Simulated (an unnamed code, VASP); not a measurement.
## CdAgF4 in VASP and in the unnamed code

The input INCAR:

```
PREC     = Accurate       # precision mode
ENCUT    = 600            # plane-wave cutoff, eV
EDIFF    = 1E-7           # SCF threshold, eV
ISMEAR   = 0              # smearing method
SIGMA    = 0.1            # smearing width, eV
LREAL    = F              # projectors in reciprocal space
LASPH    = T              # aspherical terms in the spheres
NELM     = 150            # most SCF steps
ALGO     = Normal         # electronic algorithm
ISIF     = 3              # what is computed and relaxed
LWAVE    = F              # write WAVECAR
LCHARG   = F              # write CHGCAR
ISPIN    = 2              # spin polarisation
MAGMOM   = 0 1 0 0 0 0    # initial moments
LORBIT   = 11             # projections on sites
LMAXMIX  = 4              # l up to which the mixer works
GGA      = PE             # functional
IBRION   = 2              # ionic algorithm
NSW      = 90             # ionic steps
EDIFFG   = -0.04          # ionic threshold
```

Contents of KPOINTS:

```
regular mesh
0
Gamma
  4 4 4
```

POSCAR

```
CdAgF4
1.0
    3.7456028300      0.0000000000      0.0000000000
    0.0000000000      3.7456028300      0.0000000000
    0.0000000000      0.0000000000      5.2970823200
Cd Ag F
1 1 4
Direct
    0.0000000000      0.0000000000      0.0000000000
    0.5000000000      0.5000000000      0.5000000000
    0.5000000000      0.0000000000      0.2500000000
    0.0000000000      0.5000000000      0.7500000000
    0.5000000000      0.0000000000      0.7500000000
    0.0000000000      0.5000000000      0.2500000000
```

Input for the unnamed code:

```yaml
crystal:
  lattice:
    - [3.74560283, 0.0, 0.0]
    - [0.0, 3.74560283, 0.0]
    - [0.0, 0.0, 5.29708232]
  atoms:
    - { symbol: Cd, position: [0.0, 0.0, 0.0] }
    - { symbol: Ag, position: [0.5, 0.5, 0.5], spin: 1.0 }
    - { symbol: F, position: [0.5, 0.0, 0.25] }
    - { symbol: F, position: [0.0, 0.5, 0.75] }
    - { symbol: F, position: [0.5, 0.0, 0.75] }
    - { symbol: F, position: [0.0, 0.5, 0.25] }
basis:
  ecutwfc: 420
kpoints:
  mp_grid: { grid: [4, 4, 4] }
hamiltonian:
  xc: pbe
scf:
  occupations: { method: gaussian, width: 0.1 }
  lower_state_search: "off"
output:
  forces: true
  stress: true
  eigenvalues: true
  populations: true
magnetization:
  spin_polarized: true
relax:
  adjacent_minimum: "off"
  f_tol: 0.04
  max_steps: 70
  cell: { stress_tol: 0.4 }
```

Alike in both runs: task relaxation of cell and atoms; functional PBE; k mesh 4 × 4 × 4; occupations gaussian, width 0.1 eV; collinear spin.

|  | VASP | unnamed code |
| --- | --- | --- |
| version | VASP 6.6.1 | unnamed code |
| potentials or method | VASP PAW PBE potentials, release 64 (Cd, Ag, F) | scalar-relativistic, plane waves, PAW |
| plane-wave cutoff (eV) | 600 | 420 |
| valence electrons in the cell | 51 | 67 |

|  | VASP | unnamed code | unnamed code less VASP |
| --- | --- | --- | --- |
| gap on the k mesh at the Fermi level, each at its own relaxed structure (eV) | none | none | - |
| net moment per atom (μB) | 0.17 | 0.17 | 0.000 |
| size of the moment on the site where the two differ most (μB) | 0.54 | 0.54 | -0.008 |
| relaxed volume (Å³/atom) | 13.72 | 13.70 | -0.020 |
| relaxed length of the cell vector where the two differ most in proportion (Å) | 5.470 | 5.454 | -0.0169 |

Site moments also hang on the region over which each program counts them. A gap of «none» marks a metal or a gap that the smearing closes. VASP's potentials hold 51 valence electrons a cell and the unnamed code's 67, so a difference there can come from the potentials and not from the codes.

The k mesh is coarse, so the values compare programs but aren't converged.

Cost of the runs:

- unnamed code: 48 s of wall time on 1 thread of an Arm Neoverse V1, started by `dft run input.yaml --threads 1 --pin off --max-ram 2048MiB --backend cpu --events-out ev --progress --plain --runs-dir out`.

Each run was timed once on a host shared with other jobs, which can slow it. The unnamed code's time covers its whole relaxation, of 6 steps. The unnamed code was a development build. These times show the scale of the cost.
